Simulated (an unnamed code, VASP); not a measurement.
One calculation of TaSi2, two programs

File INCAR:

```
PREC = Accurate
ENCUT = 520
EDIFF = 1E-6
ISMEAR = 0
SIGMA = 0.1
LREAL = Auto
LASPH = True
NELM = 100
ALGO = Normal
ISIF = 2
LWAVE = False
LCHARG = False
LDIPOL = True
IDIPOL = 3
DIPOL = 0.5 0.5 0.500
GGA = PE
NBANDS = 82
```

The input KPOINTS:

```
Automatic mesh
0
Gamma
  9 9 1
```

Contents of POSCAR:

```
TaSi2
1.0
    4.8056401735      0.0000000000      0.0000000000
   -2.4028200868      4.1618064717      0.0000000000
    0.0000000000      0.0000000000     28.1943380557
Ta Si
7 14
Direct
    0.5000000000      0.0000000000      0.2660108560
    0.0000000000      0.5000000000      0.3440072373
    0.5000000000      0.5000000000      0.4220036187
    0.5000000000      0.0000000000      0.5000000000
    0.0000000000      0.5000000000      0.5779963813
    0.5000000000      0.5000000000      0.6559927627
    0.5000000000      0.0000000000      0.7339891440
    0.8410854451      0.6821708903      0.2660108560
    0.1589145549      0.3178291097      0.2660108560
    0.6821708903      0.8410854451      0.3440072373
    0.3178291097      0.1589145549      0.3440072373
    0.1589145549      0.8410854451      0.4220036187
    0.8410854451      0.1589145549      0.4220036187
    0.8410854451      0.6821708903      0.5000000000
    0.1589145549      0.3178291097      0.5000000000
    0.6821708903      0.8410854451      0.5779963813
    0.3178291097      0.1589145549      0.5779963813
    0.1589145549      0.8410854451      0.6559927627
    0.8410854451      0.1589145549      0.6559927627
    0.8410854451      0.6821708903      0.7339891440
    0.1589145549      0.3178291097      0.7339891440
```

Input for the unnamed code:

```yaml
crystal:
  lattice:
    - [4.8056401735, 0.0, 0.0]
    - [-2.4028200868, 4.1618064717, 0.0]
    - [0.0, 0.0, 28.1943380557]
  atoms:
    - { symbol: Ta, position: [0.5, 0.0, 0.266010856] }
    - { symbol: Si, position: [0.8410854451, 0.6821708903, 0.266010856] }
    - { symbol: Si, position: [0.1589145549, 0.3178291097, 0.266010856] }
    - { symbol: Ta, position: [0.0, 0.5, 0.3440072373] }
    - { symbol: Si, position: [0.6821708903, 0.8410854451, 0.3440072373] }
    - { symbol: Si, position: [0.3178291097, 0.1589145549, 0.3440072373] }
    - { symbol: Ta, position: [0.5, 0.5, 0.4220036187] }
    - { symbol: Si, position: [0.1589145549, 0.8410854451, 0.4220036187] }
    - { symbol: Si, position: [0.8410854451, 0.1589145549, 0.4220036187] }
    - { symbol: Ta, position: [0.5, 0.0, 0.5] }
    - { symbol: Si, position: [0.8410854451, 0.6821708903, 0.5] }
    - { symbol: Si, position: [0.1589145549, 0.3178291097, 0.5] }
    - { symbol: Ta, position: [0.0, 0.5, 0.5779963813] }
    - { symbol: Si, position: [0.6821708903, 0.8410854451, 0.5779963813] }
    - { symbol: Si, position: [0.3178291097, 0.1589145549, 0.5779963813] }
    - { symbol: Ta, position: [0.5, 0.5, 0.6559927627] }
    - { symbol: Si, position: [0.1589145549, 0.8410854451, 0.6559927627] }
    - { symbol: Si, position: [0.8410854451, 0.1589145549, 0.6559927627] }
    - { symbol: Ta, position: [0.5, 0.0, 0.733989144] }
    - { symbol: Si, position: [0.8410854451, 0.6821708903, 0.733989144] }
    - { symbol: Si, position: [0.1589145549, 0.3178291097, 0.733989144] }
basis:
  ecutwfc: 420
kpoints:
  mp_grid: { grid: [9, 9, 1] }
hamiltonian:
  xc: pbe
scf:
  occupations: { method: gaussian, width: 0.1 }
output:
  forces: true
  stress: true
  eigenvalues: true
  write_density: true
  write_potential: true
  elf: true
  volumetric_format: npy
efield:
  axis: 3
  dipole_correction: true
  ramp_width: 0.04
```

Alike in both runs: task single point; functional PBE; k mesh 9 × 9 × 1; occupations gaussian, width 0.1 eV; no spin polarisation.

|  | VASP | unnamed code |
| --- | --- | --- |
| version | VASP 6.6.1 | unnamed code |
| potentials or method | VASP PAW PBE potentials, release 64 (Ta_pv, Si) | scalar-relativistic, plane waves, PAW |
| plane-wave cutoff (eV) | 520 | 420 |
| valence electrons in the cell | 133 | 147 |

|  | VASP | unnamed code | unnamed code less VASP |
| --- | --- | --- | --- |
| gap on the k mesh at the Fermi level (eV) | none | none | - |
| rms of the force components (eV/Å) | 0.321 | 0.321 | +0.0007 |

A gap of «none» marks a metal or a gap that the smearing closes. VASP's potentials hold 133 valence electrons a cell and the unnamed code's 147, so a difference there can come from the potentials and not from the codes. The unnamed code's warnings: xc potential rough in thin density.

Spin-orbit coupling is off throughout.

Run times:

|  | unnamed code | VASP |
| --- | --- | --- |
| wall time | 193 s | not given |
| run on | 2 threads | 1 core |
| processor | Intel Xeon Platinum 8488C (Sapphire Rapids) | Intel Xeon 8259CL |
| launch command | `dft run input.yaml --threads 2 --pin off --max-ram 5120MiB --backend cpu --events-out ev --progress --plain --runs-dir out` | `mpirun -np 1 vasp_std > vasp.out` |

Each time is that of a single run on a shared host, so it is rough. A run may also have computed things that aren't shown. The unnamed code was a development build. These times show the scale of the cost.
